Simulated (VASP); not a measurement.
# Ga16P16H (a cell with a defect) in VASP: single point with PBE

Aim: the single point of Ga16P16H (a cell with a defect) with PBE.

Everything below comes from runs of VASP 6.6.1. Logs are shortened: lines on timing, memory, paths and dates and some standing lists are left out, and cuts for length are marked.

## (1) The cell of the first run

The cell holds a defect, 33 atoms: a = 9.442 Å, b = 9.442 Å, c = 9.442 Å, α = 109.47°, β = 109.47°, γ = 109.47°.

## (2) Single point, PBE

Input file INCAR:

```
PREC = Accurate
ENCUT = 400
EDIFF = 1E-6
ISMEAR = -1
SIGMA = 0.01
LREAL = Auto
LASPH = True
NELM = 120
ALGO = Normal
ISIF = 2
LWAVE = False
LCHARG = False
GGA = PE
NBANDS = 166
NELECT = 290.0
GGA_COMPAT = False
```

Input file KPOINTS:

```
Automatic mesh
0
Gamma
  2 2 2
  0.5 0.5 0.5
```

Input file POSCAR:

```
Ga16P16H
1.0
   -5.4516250000      5.4516250000     -5.4516250000
    5.4516250000      5.4516250000      5.4516250000
    5.4516250000     -5.4516250000     -5.4516250000
Ga P H
16 16 1
Direct
    0.0014433400      0.0013268200      0.0013677000
   -0.0027264100      0.2479803000      0.7455377500
    0.0001896300      0.5006821900      0.5006599400
    0.0043274800      0.7514432100      0.2491035200
    0.2480003200     -0.0028924000      0.7455045900
    0.2583906000      0.2582942600      0.5079051200
    0.2557908900      0.5007038900      0.2488948600
    0.2501494700      0.7536945200     -0.0015295400
    0.5008062300      0.0000832500      0.5006124300
    0.5008260400      0.2559609400      0.2489334100
    0.5008165800      0.5006862400      0.0528953500
    0.5008040000      0.7431852800      0.7502195100
    0.7514064400      0.0042337600      0.2490656200
    0.7537490000      0.2500125500     -0.0015787000
    0.7432114700      0.5006753000      0.7502465400
    0.7461542900      0.7460748300      0.4943140300
   -0.0001203900     -0.0001890400      0.7500521900
    0.0020240800      0.2514261400      0.4987961800
    0.0019872500      0.5007674800      0.2510047500
   -0.0004834500      0.7501926500     -0.0024164400
    0.2515589200      0.0019487200      0.4988199200
    0.2500028800      0.2499541000      0.2519572500
    0.2391232700      0.5008025300     -0.0054818400
    0.2512877800      0.7499162500      0.7480783000
    0.5008086700      0.0020593800      0.2509957600
    0.5008622300      0.2389475900     -0.0055570600
    0.5008247000      0.5007966200      0.7686606200
    0.5008611000      0.7514858400      0.5026066900
    0.7503115700     -0.0005659600     -0.0024093000
    0.7500387100      0.2511732100      0.7480685700
    0.7516512200      0.5008472300      0.5027335400
    0.7624944500      0.7624478800      0.2563469800
    0.5005974700      0.5002979900      0.2387593000
```

Potentials or basis: VASP PAW PBE potentials, release 64 (Ga_d, P, H).

Command:

```console
> cat potpaw_PBE.64/Ga_d/POTCAR potpaw_PBE.64/P/POTCAR potpaw_PBE.64/H/POTCAR > POTCAR
> mpirun -np 1 vasp_std > vasp.out
```

OUTCAR:

```text
PREC = Accurate
   ENCUT = 400
   EDIFF = 1E-6
   ISMEAR = -1
   LREAL = Auto
   LASPH = True
   NELM = 120
   ISIF = 2
   GGA = PE
   NELECT = 290.0

 ion  position               nearest neighbor table
   1  0.001  0.001  0.001-  20 2.35  29 2.35  22 2.35  17 2.36
   2  0.997  0.248  0.746-  23 2.34  30 2.35  18 2.36  17 2.37
   3  0.000  0.501  0.501-  18 2.35  24 2.35  31 2.35  19 2.36
   4  0.004  0.751  0.249-  32 2.34  21 2.35  20 2.36  19 2.37
   5  0.248  0.997  0.746-  26 2.34  24 2.35  21 2.36  17 2.37
   6  0.258  0.258  0.508-  27 2.35  22 2.37  21 2.37  18 2.37
   7  0.256  0.501  0.249-  23 2.35  22 2.36  28 2.36  19 2.40
   8  0.250  0.754  0.998-  23 2.34  20 2.35  24 2.36  25 2.37
   9  0.501  0.000  0.501-  30 2.35  28 2.35  21 2.35  25 2.36
  10  0.501  0.256  0.249-  26 2.35  22 2.36  31 2.36  25 2.40
  11  0.501  0.501  0.053-  33 1.76  32 2.35  23 2.35  26 2.35  27 2.68
  12  0.501  0.743  0.750-  27 2.35  28 2.37  29 2.37  24 2.37
  13  0.751  0.004  0.249-  32 2.34  18 2.35  29 2.36  25 2.37
  14  0.754  0.250  0.998-  26 2.34  29 2.35  30 2.36  19 2.37
  15  0.743  0.501  0.750-  27 2.35  31 2.37  30 2.37  20 2.37
  16  0.746  0.746  0.494-  32 2.35  28 2.36  31 2.36  17 2.40
  17  1.000  1.000  0.750-   1 2.36   5 2.37   2 2.37  16 2.40
[... 13 lines left out ...]
  31  0.752  0.501  0.503-   3 2.35  10 2.36  16 2.36  15 2.37
  32  0.762  0.762  0.256-  13 2.34   4 2.34  11 2.35  16 2.35
  33  0.501  0.500  0.239-  11 1.76

  LATTYP: Found a body centered cubic cell.
 ALAT       =    10.9032500000

  Lattice vectors:

 A1 = (  -5.4516250000,   5.4516250000,  -5.4516250000)
 A2 = (   5.4516250000,   5.4516250000,   5.4516250000)
 A3 = (   5.4516250000,  -5.4516250000,  -5.4516250000)

Analysis of symmetry for initial positions (statically):
=====================================================================
 Subroutine PRICEL returns:
 Original cell was already a primitive cell.

 Routine SETGRP: Setting up the symmetry group for a
 body centered cubic supercell.

 Subroutine GETGRP returns: Found  1 space group operations
 (whereof  1 operations were pure point group operations)
 out of a pool of 48 trial point group operations.

The static configuration has the point symmetry C_1 .

Analysis of symmetry for dynamics (positions and initial velocities):
=====================================================================
 Subroutine PRICEL returns:
 Original cell was already a primitive cell.

 Routine SETGRP: Setting up the symmetry group for a
 body centered cubic supercell.

 Subroutine GETGRP returns: Found  1 space group operations
[... 150 lines left out ...]
   ISIF   =      2    stress and relaxation
   ISYM   =      2    0-nonsym 1-usesym 2-fastsym
   POTIM  = 0.5000    time-step for ionic-motion
   TEBEG  =    0.0;   TEEND  =   0.0 temperature during run
   PSTRESS=    0.0 pullay stress
   NELECT =     290.0000    total number of electrons
   NUPDOWN=      -1.0000    fix difference up-down
   EMIN   =  10.00;   EMAX   =-10.00  energy-range for DOS
   EFERMI =   0.00;   METHOD = LEGACY
   ISMEAR =    -1;   SIGMA  =   0.01  broadening in eV -4-tet -1-fermi 0-gaus
   EFERMI_NEDOS =   21; number of points for ismear=-14 and -15
   IALGO  =     38    algorithm
   IMIX   =      4    mixing-type and parameters
     AMIX     =   0.40;   BMIX     =  1.00
     AMIX_MAG =   1.60;   BMIX_MAG =  1.00
  volume/ion in A,a.u.               =      19.64       132.53
  Fermi-wavevector in a.u.,A,eV,Ry     =   1.252165  2.366249 21.332805  1.567917
  Thomas-Fermi vector in A             =   2.386078
   LORBIT       =      0    0 simple, 1 ext, 2 COOP (PROOUT), +10 PAW based schemes
   GGA     = PE    functional components
   LHFCALC =     F    Hartree Fock is set to
   AEXX    =    0.0000 exact exchange contribution
   IVDW    =     0    specifies the selected vdW correction
   LEPSILON=     F    determine dielectric tensor
   LRPA    =     F    only Hartree local field effects (RPA)
 non-spin polarized calculation
  energy-cutoff  :      400.00
  volume of cell :      648.09
 maximum number of plane-waves:     11800
 NGX is ok and might be reduce to    64
   NGX = 31   NGY = 31   NGZ = 31

 number of electron     290.0000108 magnetization

 Free energy of the ion-electron system (eV)
  ---------------------------------------------------
  ext. energy  EPLUGINS =         0.00000000
  ---------------------------------------------------
  free energy    TOTEN  =      -142.20059594 eV

  energy without entropy =     -142.20059594  energy(sigma->0) =     -142.20059594

 E-fermi :   4.9416     XC(G=0):  -9.8939

 val. band max:        4.6507989194   @ k =   0.2500   0.2500  -0.2500
 cond. band min:       6.3909398885   @ k =  -0.2500   0.2500   0.2500
 fundamental gap:      1.7401409691
 Fermi energy:         4.9416489246

 k-point     1 :       0.2500    0.2500    0.2500
  band No.  band energies     occupation
      1     -10.0319      2.00000
      2     -10.0319      2.00000
      3     -10.0301      2.00000
      4     -10.0263      2.00000
      5     -10.0239      2.00000
      6     -10.0239      2.00000
[... 629 lines left out ...]
    156       7.7030      0.00000
    157       7.8935      0.00000
 [bands above 157 left out]

------------------------ aborting loop because EDIFF is reached ----------------------------------------

  FORCE on cell =-STRESS in cart. coord.  units (eV):
  Direction    XX          YY          ZZ          XY          YZ          ZX
  --------------------------------------------------------------------------------------
  -------------------------------------------------------------------------------------
  Total       20.0457084     20.0322096     20.0415713      0.6403039     -0.6407448      0.6298003
  in kB       49.5557527     49.5223816     49.5455252      1.5829194     -1.5840094      1.5569530
  external PRESSURE =      49.5412198 kB  Pullay stress =       0.0000000 kB

 VOLUME and BASIS-vectors are now :
 -----------------------------------------------------------------------------
  energy-cutoff  :      400.00
  volume of cell :      648.09
      direct lattice vectors                 reciprocal lattice vectors
    -5.451625000  5.451625000 -5.451625000     0.000000000  0.091715773 -0.091715773
     5.451625000  5.451625000  5.451625000     0.091715773  0.091715773  0.000000000
     5.451625000 -5.451625000 -5.451625000     0.091715773  0.000000000 -0.091715773

 POSITION                                       TOTAL-FORCE (eV/Angst)
 -----------------------------------------------------------------------------------
      0.00682      0.00765     -0.00809         0.011715      0.008561     -0.010731
     -0.02047      2.72427     -8.14926         0.001767      0.007105     -0.005537
      5.45791      0.00116     -0.00091         0.011165     -0.011072      0.009088
      5.43101      2.76216      2.71498         0.001677     -0.004922      0.008127
      8.14806      2.72365      0.01964         0.004876      0.007917     -0.001904
      2.76838      0.04786     -2.76943        -0.006243      0.007851      0.006860
[... 25 lines left out ...]
      1.39725      6.91591     -1.39776        -0.021771      0.065705      0.021087
      1.29999      4.15488     -1.30326        -0.007002      0.011514      0.009567
 -----------------------------------------------------------------------------------
    total drift:                                0.000381     -0.004014      0.000392

  FREE ENERGIE OF THE ION-ELECTRON SYSTEM (eV)
  ---------------------------------------------------
  free  energy   TOTEN  =      -142.2005959402 eV

  energy  without entropy=     -142.2005959402  energy(sigma->0) =     -142.20059594
```

Run time: 22 min. Hardware: 1 thread of Intel Xeon 8259CL, shared host; peak memory 0.67 GiB.

Results:

```
Free energy   : -142.2006 eV
Largest force : 0.072 eV/Å
```

Forces in eV/Å, atoms in the order of the input:
```
Ga   0.012  0.009 -0.011
Ga   0.002  0.007 -0.006
Ga   0.011 -0.011  0.009
Ga   0.002 -0.005  0.008
Ga   0.005  0.008 -0.002
Ga  -0.006  0.008  0.007
Ga   0.025 -0.026  0.019
Ga  -0.008 -0.003 -0.003
Ga  -0.008 -0.011 -0.010
Ga  -0.020 -0.026 -0.025
Ga  -0.010  0.009  0.010
Ga  -0.008  0.007  0.008
Ga  -0.008 -0.003 -0.003
Ga   0.004 -0.002  0.007
Ga  -0.007  0.007  0.007
Ga   0.024  0.019 -0.025
P   -0.006  0.004  0.006
P    0.003  0.002 -0.015
P   -0.005  0.005  0.005
P    0.002 -0.016  0.000
P    0.016  0.002 -0.004
P   -0.002 -0.056  0.002
P   -0.020  0.020  0.064
P    0.000 -0.002 -0.016
P   -0.007  0.003  0.003
P   -0.064  0.021  0.021
P    0.027 -0.030 -0.031
P    0.058  0.000  0.000
P   -0.001 -0.016 -0.003
P    0.018 -0.002  0.002
P   -0.002  0.000 -0.057
P   -0.022  0.066  0.021
H   -0.007  0.012  0.010
```

Caveat: the cell carries a net charge on a neutralising background, which shifts energy and pressure; the cell is charged against a uniform background, so pressure and absolute levels hang on convention.
